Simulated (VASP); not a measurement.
# BeSiSb2 (P1) in VASP: a series of runs, part 2 of 3

VASP 6.6.1. Earlier steps stand in the parts before.

**3. Single point, PBE**

This run uses another cell than the first one, of 24.75 Å³/atom.

File INCAR:

```
PREC = Accurate
ENCUT = 520
EDIFF = 1E-7
ISMEAR = -1
SIGMA = 0.19
LREAL = Auto
LASPH = T
NELM = 80
ALGO = Normal
ISIF = 2
LWAVE = F
LCHARG = F
GGA = PE
NBANDS = 46
```

File KPOINTS:

```
regular mesh
0
Gamma
  2 2 2
```

File POSCAR:

```
BeSiSb2
1.0
    8.2662760000      0.0000000000      0.0000000000
    0.0000000000      8.2662760000      0.0000000000
    0.0000000000      0.0000000000      5.7950380000
Be Sb Si
4 8 4
Direct
   -0.0053240419      0.0034010478      0.0042622671
    0.0024376152      0.5002132762     -0.0018407127
    0.5154126235      0.0097064264      0.0172789203
    0.4838436316      0.5001900493     -0.0337685447
    0.0094078640      0.2549441853      0.2316618114
    0.2339091993     -0.0082754314      0.7954586320
    0.0045534410      0.7666869579      0.2271790107
    0.2457021759      0.4814714631      0.7515496879
    0.5087569058      0.2721374171      0.2394831578
    0.7538410283     -0.0008283053      0.7889247663
    0.4812146364      0.7507270505      0.2218470353
    0.7622263036      0.4915646417      0.7564656177
    0.2685364002      0.2202620624      0.4949327338
    0.2605745320      0.7987187943      0.4718476393
    0.7461650204      0.2271552510      0.5302569198
    0.7422428189      0.7581803463      0.4594175224
```

Potentials or basis: VASP PAW PBE potentials, release 64 (Be, Sb, Si).

Run with:

```
$ cat potpaw_PBE.64/Be/POTCAR potpaw_PBE.64/Sb/POTCAR potpaw_PBE.64/Si/POTCAR > POTCAR
$ mpirun -np 1 vasp_std > vasp.out
```

OUTCAR:

```text
PREC = Accurate
   ENCUT = 520
   EDIFF = 1E-7
   ISMEAR = -1
   LREAL = Auto
   LASPH = T
   NELM = 80
   ISIF = 2
   GGA = PE

 ion  position               nearest neighbor table
   1  0.995  0.003  0.004-   6 2.32   7 2.35  10 2.35   5 2.46
   2  0.002  0.500  0.998-  12 2.43   5 2.44   8 2.47   7 2.57
   3  0.515  0.010  0.017-  10 2.38  11 2.46   9 2.52   6 2.66
   4  0.484  0.500  0.966-   8 2.33   9 2.47  11 2.55  12 2.60
   5  0.009  0.255  0.232-   2 2.44   1 2.46  13 2.65  15 2.79
   6  0.234  0.992  0.795-   1 2.32  14 2.47  13 2.59   3 2.66   7 3.65  11 3.78
   7  0.005  0.767  0.227-   1 2.35  16 2.55  14 2.56   2 2.57   6 3.65
   8  0.246  0.481  0.752-   4 2.33   2 2.47  13 2.63  14 3.09
   9  0.509  0.272  0.239-   4 2.47  13 2.51   3 2.52  15 2.61
  10  0.754  0.999  0.789-   1 2.35   3 2.38  15 2.41  16 2.76
  11  0.481  0.751  0.222-  14 2.36   3 2.46   4 2.55  16 2.56   6 3.78
  12  0.762  0.492  0.756-   2 2.43  15 2.55   4 2.60  16 2.80
  13  0.269  0.220  0.495-   9 2.51   6 2.59   8 2.63   5 2.65
  14  0.261  0.799  0.472-  11 2.36   6 2.47   7 2.56   8 3.09
  15  0.746  0.227  0.530-  10 2.41  12 2.55   9 2.61   5 2.79
  16  0.742  0.758  0.459-   7 2.55  11 2.56  10 2.76  12 2.80

  LATTYP: Found a simple tetragonal cell.
 ALAT       =     8.2662760000
 C/A-ratio  =     0.7010457914

  Lattice vectors:

 A1 = (   8.2662760000,   0.0000000000,   0.0000000000)
 A2 = (   0.0000000000,   8.2662760000,   0.0000000000)
 A3 = (   0.0000000000,   0.0000000000,   5.7950380000)

Analysis of symmetry for initial positions (statically):
=====================================================================
 Subroutine PRICEL returns:
 Original cell was already a primitive cell.

 Routine SETGRP: Setting up the symmetry group for a
 simple tetragonal supercell.
[... 150 lines left out ...]
     AMIX_MAG =   1.60;   BMIX_MAG =  1.00
  volume/ion in A,a.u.               =      24.75       167.01
  Fermi-wavevector in a.u.,A,eV,Ry     =   0.891749  1.685162 10.819582  0.795217
  Thomas-Fermi vector in A             =   2.013610
   LORBIT       =      0    0 simple, 1 ext, 2 COOP (PROOUT), +10 PAW based schemes
   GGA     = PE    functional components
   LHFCALC =     F    Hartree Fock is set to
   AEXX    =    0.0000 exact exchange contribution
   IVDW    =     0    specifies the selected vdW correction
   LEPSILON=     F    determine dielectric tensor
   LRPA    =     F    only Hartree local field effects (RPA)
 non-spin polarized calculation
  energy-cutoff  :      520.00
  volume of cell :      395.98
 maximum number of plane-waves:     10697
 NGX is ok and might be reduce to    64
   NGX = 31   NGY = 31   NGZ = 21

 number of electron      63.9999999 magnetization

 Free energy of the ion-electron system (eV)
  ---------------------------------------------------
  ext. energy  EPLUGINS =         0.00000000
  ---------------------------------------------------
  free energy    TOTEN  =       -65.96589078 eV

  energy without entropy =      -65.57427945  energy(sigma->0) =      -65.77008512

 E-fermi :   5.6411     XC(G=0):  -9.0419

 val. band max:        5.5912812345   @ k =   0.0000   0.0000   0.5000
 cond. band min:       5.6473217128   @ k =   0.0000   0.0000   0.0000
 fundamental gap:      0.0560404783
 Fermi energy:         5.6410534448

 k-point     1 :       0.0000    0.0000    0.0000
  band No.  band energies     occupation
      1      -6.4214      2.00000
      2      -5.3428      2.00000
      3      -5.0427      2.00000
      4      -4.4427      2.00000
      5      -4.1480      2.00000
      6      -3.6396      2.00000
[... 365 lines left out ...]
     43       9.2722      0.00000
     44       9.4565      0.00000
 [bands above 44 left out]

------------------------ aborting loop because EDIFF is reached ----------------------------------------

  FORCE on cell =-STRESS in cart. coord.  units (eV):
  Direction    XX          YY          ZZ          XY          YZ          ZX
  --------------------------------------------------------------------------------------
  -------------------------------------------------------------------------------------
  Total        9.2251049      2.6361954      5.5010833     -0.5774622     -1.0888396     -2.0929629
  in kB       37.3255144     10.6662579     22.2578245     -2.3364582     -4.4055326     -8.4682959
  external PRESSURE =      23.4165323 kB  Pullay stress =       0.0000000 kB

 VOLUME and BASIS-vectors are now :
 -----------------------------------------------------------------------------
  energy-cutoff  :      520.00
  volume of cell :      395.98
      direct lattice vectors                 reciprocal lattice vectors
     8.266276000  0.000000000  0.000000000     0.120973459  0.000000000  0.000000000
     0.000000000  8.266276000  0.000000000     0.000000000  0.120973459  0.000000000
     0.000000000  0.000000000  5.795038000     0.000000000  0.000000000  0.172561422

 POSITION                                       TOTAL-FORCE (eV/Angst)
 -----------------------------------------------------------------------------------
      8.22227      0.02811      0.02470        -0.178193      0.564407      0.156908
      0.02015      4.13490      5.78437         0.206566      0.339787      0.056909
      4.26054      0.08024      0.10013        -0.892637      0.163272     -0.054399
      3.99958      4.13471      5.59935         0.965917      0.239692      0.344490
      0.07777      2.10744      1.34249        -0.466087     -0.407978      0.192037
      1.93356      8.19787      4.60971         1.560929      0.712181      0.602470
[... 8 lines left out ...]
      6.16801      1.87773      3.07286         0.730011      1.701400     -1.842715
      6.13558      6.26733      2.66234         0.233570     -0.432486      1.722503
 -----------------------------------------------------------------------------------
    total drift:                               -0.010355      0.005647     -0.008641

  FREE ENERGIE OF THE ION-ELECTRON SYSTEM (eV)
  ---------------------------------------------------
  free  energy   TOTEN  =       -65.9658907780 eV

  energy  without entropy=      -65.5742794528  energy(sigma->0) =      -65.77008512
```

Run time: 3.2 min. Hardware: 1 thread of AMD EPYC 7R13 (Zen 3), shared host; peak memory 0.46 GiB.

Results:

- Free energy: -65.9659 eV
- Pressure: 2.3 GPa
- Largest force: 2.973 eV/Å

Forces in eV/Å, atoms in the order of the input:
```
Be  -0.178  0.564  0.157
Be   0.207  0.340  0.057
Be  -0.893  0.163 -0.054
Be   0.966  0.240  0.344
Sb  -0.466 -0.408  0.192
Sb   1.561  0.712  0.602
Sb   0.110 -0.911 -0.709
Sb  -0.361  0.809 -0.263
Sb   0.527 -0.899 -0.708
Sb  -0.452 -1.713  0.185
Sb   1.698 -0.096 -1.978
Sb  -0.789  0.892  0.484
Si  -1.063  0.805  0.274
Si  -1.831 -1.768  1.536
Si   0.730  1.701 -1.843
Si   0.234 -0.432  1.723
```

Stress tensor (GPa, compression positive):
```
 3.73 -0.23 -0.85
-0.23  1.07 -0.44
-0.85 -0.44  2.23
```

Caveat: the k points lie up to 0.54 Å⁻¹ apart; the atoms stand as in a frame of molecular dynamics; spin-orbit coupling is left out, which moves the levels of the heavy elements; forces of over 1 eV/Å act on the atoms, so gaps and moduli don't describe the material at rest.

**4. Single point, PBE**

This run uses another cell than the first one, of 24.94 Å³/atom.

File INCAR:

```
SYSTEM = BeSiSb2
PREC = Accurate
ENCUT = 520
EDIFF = 1E-7
ISMEAR = -1
SIGMA = 0.19
LREAL = Auto
LASPH = .True.
NELM = 60
ALGO = Normal
ISIF = 2
LWAVE = .False.
LCHARG = .False.
GGA = PE
NBANDS = 46
```

File KPOINTS:

```
Automatic mesh
0
Gamma
  2 2 2
  0 0 0
```

File POSCAR:

```
BeSiSb2
1.0
    8.2874190000      0.0000000000      0.0000000000
    0.0000000000      8.2874190000      0.0000000000
    0.0000000000      0.0000000000      5.8098600000
Be Sb Si
4 8 4
Direct
   -0.0130298709      0.0236582704     -0.0219721301
    0.0033004244      0.5252442286     -0.0108935499
    0.4823209735      0.0132363285      0.0214401035
    0.4525412556      0.5130416358     -0.0406238705
    0.0163333120      0.2551597789      0.2310541046
    0.2303998386     -0.0086570982      0.8113908080
    0.0098872761      0.7695540674      0.2236241493
    0.2405882941      0.4721467564      0.7420455915
    0.5129654963      0.2818549418      0.2390190125
    0.7517721742     -0.0061329106      0.7966086963
    0.4788998843      0.7535377420      0.2111589608
    0.7706256918      0.4903151391      0.7607160930
    0.2650374019      0.2233061946      0.5063292403
    0.2342591825      0.8024138758      0.4821183299
    0.7549370920      0.2404541148      0.5181197137
    0.7401508238      0.7680735100      0.4889362222
```

Potentials or basis: VASP PAW PBE potentials, release 64 (Be, Sb, Si).

Run with:

```
$ cat potpaw_PBE.64/Be/POTCAR potpaw_PBE.64/Sb/POTCAR potpaw_PBE.64/Si/POTCAR > POTCAR
$ mpirun -np 1 vasp_std > vasp.out
```

OUTCAR:

```text
SYSTEM = BeSiSb2
   PREC = Accurate
   ENCUT = 520
   EDIFF = 1E-7
   ISMEAR = -1
   LREAL = Auto
   LASPH = .True.
   NELM = 60
   ISIF = 2
   GGA = PE

 ion  position               nearest neighbor table
   1  0.987  0.024  0.978-  10 2.23   6 2.25   5 2.43   7 2.55
   2  0.003  0.525  0.989-  12 2.36   7 2.44   8 2.47   5 2.65
   3  0.482  0.013  0.021-  11 2.42   6 2.43   9 2.57  10 2.59
   4  0.453  0.513  0.959-   8 2.19  11 2.48   9 2.56  12 2.88
   5  0.016  0.255  0.231-   1 2.43  13 2.62   2 2.65  15 2.74   6 3.72
   6  0.230  0.991  0.811-   1 2.25   3 2.43  14 2.47  13 2.63   7 3.53  11 3.68   5 3.72
[... 596 lines left out ...]
  Total        8.3288376      1.9773065      4.4810391      0.7028264      4.4935143      5.1053872
  in kB       33.4418823      7.9392652     17.9922324      2.8219829     18.0423228     20.4991099
  external PRESSURE =      19.7911266 kB  Pullay stress =       0.0000000 kB

 VOLUME and BASIS-vectors are now :
 -----------------------------------------------------------------------------
  energy-cutoff  :      520.00
  volume of cell :      399.03
      direct lattice vectors                 reciprocal lattice vectors
     8.287419000  0.000000000  0.000000000     0.120664829  0.000000000  0.000000000
     0.000000000  8.287419000  0.000000000     0.000000000  0.120664829  0.000000000
     0.000000000  0.000000000  5.809860000     0.000000000  0.000000000  0.172121187

 POSITION                                       TOTAL-FORCE (eV/Angst)
 -----------------------------------------------------------------------------------
      8.17944      0.19607      5.68221         0.316294     -0.140662      1.363375
      0.02735      4.35292      5.74657         0.497564     -0.702336      0.402194
      3.99720      0.10970      0.12456         0.708242      0.356647     -0.100451
      3.75040      4.25179      5.57384         2.459260      0.057541      1.282740
      0.13536      2.11462      1.34239        -0.577400      0.396275     -0.151013
      1.90942      8.21567      4.71407         1.236905      0.771496     -0.128733
[... 8 lines left out ...]
      6.25648      1.99274      3.01020         0.584149     -0.132310     -0.842837
      6.13394      6.36535      2.84065         0.316288     -1.213365     -0.135520
 -----------------------------------------------------------------------------------
    total drift:                               -0.000211      0.020007      0.002488

  FREE ENERGIE OF THE ION-ELECTRON SYSTEM (eV)
  ---------------------------------------------------
  free  energy   TOTEN  =       -65.5329797365 eV

  energy  without entropy=      -65.1646416342  energy(sigma->0) =      -65.34881069
```

OSZICAR:

```text
N       E                     dE             d eps       ncg     rms          rms(c)
DAV:   1     0.270052480524E+03    0.27005E+03   -0.21703E+04   736   0.111E+03
DAV:   2    -0.403705351944E+02   -0.31042E+03   -0.29148E+03   848   0.178E+02
DAV:   3    -0.664399876274E+02   -0.26069E+02   -0.25383E+02   928   0.577E+01
DAV:   4    -0.671104631539E+02   -0.67048E+00   -0.66348E+00   936   0.100E+01
DAV:   5    -0.671276789761E+02   -0.17216E-01   -0.17150E-01   992   0.173E+00    0.110E+01
DAV:   6    -0.657829022877E+02    0.13448E+01   -0.20908E+00   868   0.457E+00    0.651E+00
DAV:   7    -0.655378227214E+02    0.24508E+00   -0.15945E+00   904   0.373E+00    0.144E+00
DAV:   8    -0.655292234805E+02    0.85992E-02   -0.14541E-01   836   0.133E+00    0.570E-01
DAV:   9    -0.655321144613E+02   -0.28910E-02   -0.14606E-02   928   0.465E-01    0.171E-01
DAV:  10    -0.655327049133E+02   -0.59045E-03   -0.17436E-03   852   0.139E-01    0.662E-02
DAV:  11    -0.655329162328E+02   -0.21132E-03   -0.21473E-04   888   0.539E-02    0.279E-02
DAV:  12    -0.655329682929E+02   -0.52060E-04   -0.53793E-05   860   0.249E-02    0.123E-02
DAV:  13    -0.655329779870E+02   -0.96942E-05   -0.17466E-05   840   0.147E-02    0.434E-03
DAV:  14    -0.655329793667E+02   -0.13797E-05   -0.11573E-06   944   0.390E-03    0.183E-03
DAV:  15    -0.655329797384E+02   -0.37167E-06   -0.55734E-07   832   0.259E-03    0.627E-04
DAV:  16    -0.655329797365E+02    0.18599E-08   -0.26384E-08   512   0.607E-04
   1 F= -.65532980E+02 E0= -.65348811E+02  d E =-.368338E+00
```

stdout:

```text
POSCAR found type information on POSCAR BeSbSi
 POSCAR found :  3 types and      16 ions
 scaLAPACK will be used
 LDA part: xc-table for (Slater+PW92), standard interpolation
 POSCAR, INCAR and KPOINTS ok, starting setup
 FFT: planning ... GRIDC
 FFT: planning ... GRID_SOFT
 FFT: planning ... GRID
 WAVECAR not read
 entering main loop
```

It took 3.2 min on 1 thread of AMD EPYC 7R13 (Zen 3), shared host; peak memory 0.46 GiB.

Results:

* Free energy: -65.5330 eV
* Pressure: 2.0 GPa
* Largest force: 2.774 eV/Å
* Band gap on the k mesh: zero (bands 32 and 33 overlap by 0.07 eV)

Forces in eV/Å, atoms in the order of the input:
```
Be   0.316 -0.141  1.363
Be   0.498 -0.702  0.402
Be   0.708  0.357 -0.100
Be   2.459  0.058  1.283
Sb  -0.577  0.396 -0.151
Sb   1.237  0.771 -0.129
Sb  -1.876  0.097 -1.006
Sb  -1.481  1.621 -0.356
Sb  -0.319 -0.882 -0.594
Sb  -2.010  0.238 -0.460
Sb   0.367  0.372  0.283
Sb  -1.443  1.371  0.466
Si  -0.203 -0.127 -0.643
Si   1.424 -2.083  0.619
Si   0.584 -0.132 -0.843
Si   0.316 -1.213 -0.136
```

Caveat: the k points lie up to 0.54 Å⁻¹ apart; the atoms stand as in a frame of molecular dynamics; spin-orbit coupling is left out, which moves the levels of the heavy elements; forces of over 1 eV/Å act on the atoms, so gaps and moduli don't describe the material at rest.

(Part 2 of 3 ends here.)
